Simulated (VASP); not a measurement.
Crystal: Te2Mo.

```
Te Mo
1.0
     3.51820    0.00000    0.00000
    -1.75910    3.04685    0.00000
     0.00000    0.00000   13.97360
Te Mo
4 2
Cartesian
  0.0000 2.0312 8.6776
  1.7591 1.0156 1.6908
  0.0000 2.0312 12.2828
  1.7591 1.0156 5.2960
  0.0000 2.0312 3.4934
  1.7591 1.0156 10.4802
```

- Program: VASP 6.6.1
- Task: relaxation of cell and atoms
- Functional: PBE
- Potentials or basis: VASP PAW PBE potentials, release 64 (Te, Mo_sv)
- Cutoff: 600 eV
- k mesh: 12 × 12 × 2
- Occupations: fermi-dirac, width 0.02 eV
- Spin: no spin polarisation

At the start: pressure 2.9 GPa; volume 24.96 Å³/atom.

How do energy, volume and symmetry change on relaxing?

Over 20 steps the energy falls by 14.0 meV/atom and the volume is 27.49 Å³/atom (+10.1 %); space group P6_3/mmc (No. 194, to 0.1 Å) before and after.

The path:
```tsv
step	energy change (eV)	largest force (eV/Å)	pressure (GPa)	volume (Å³)
1	0.0000	0.1883	2.89	149.79
2	0.0456	0.7844	-3.52	159.75
3	-0.0356	0.2242	0.12	153.64
4	-0.0432	0.1684	0.05	154.60
5	-0.0493	0.0562	-0.07	156.50
6	-0.0558	0.0430	-0.02	157.03
7	-0.0698	0.0007	0.22	158.58
8	-0.0783	0.0888	0.85	161.61
9	-0.0822	0.0184	0.24	163.32
10	-0.0825	0.0576	0.03	163.94
11	-0.0831	0.0474	-0.01	164.19
12	-0.0838	0.0217	-0.07	164.85
13	-0.0838	0.0194	-0.07	164.90
14	-0.0838	0.0184	-0.04	164.94
15	-0.0838	0.0148	-0.09	165.03
16	-0.0838	0.0173	-0.09	164.97
17	-0.0838	0.0059	0.03	164.87
18	-0.0838	0.0033	0.04	164.88
19	-0.0839	0.0009	0.01	164.91
20	-0.0840	0.0060	0.04	164.97
```

Final structure:
```cif
data_structure
_symmetry_space_group_name_H-M 'P 1'
_symmetry_Int_Tables_number 1
_cell_length_a 3.5547
_cell_length_b 3.5547
_cell_length_c 15.0755
_cell_angle_alpha 90.000
_cell_angle_beta 90.000
_cell_angle_gamma 120.000
_cell_volume 164.97
loop_
_atom_site_label
_atom_site_type_symbol
_atom_site_fract_x
_atom_site_fract_y
_atom_site_fract_z
_atom_site_occupancy
Te1 Te 0.33333 0.66667 0.62995 1
Te2 Te 0.66667 0.33333 0.12995 1
Te3 Te 0.33333 0.66667 0.87005 1
Te4 Te 0.66667 0.33333 0.37005 1
Mo1 Mo 0.33333 0.66667 0.25000 1
Mo2 Mo 0.66667 0.33333 0.75000 1
```

Caveat: this functional lacks dispersion, which binds layers or chains, so the pressure and a relaxed spacing across them are unreliable.

Timing: the PBE cell relaxation behind this (6 atoms in its input) took 74 min of wall time on one MPI rank of Intel Xeon 8259CL. Launch command: `mpirun -np 1 vasp_std > vasp.out`. The host was shared with other jobs, which can slow a run.
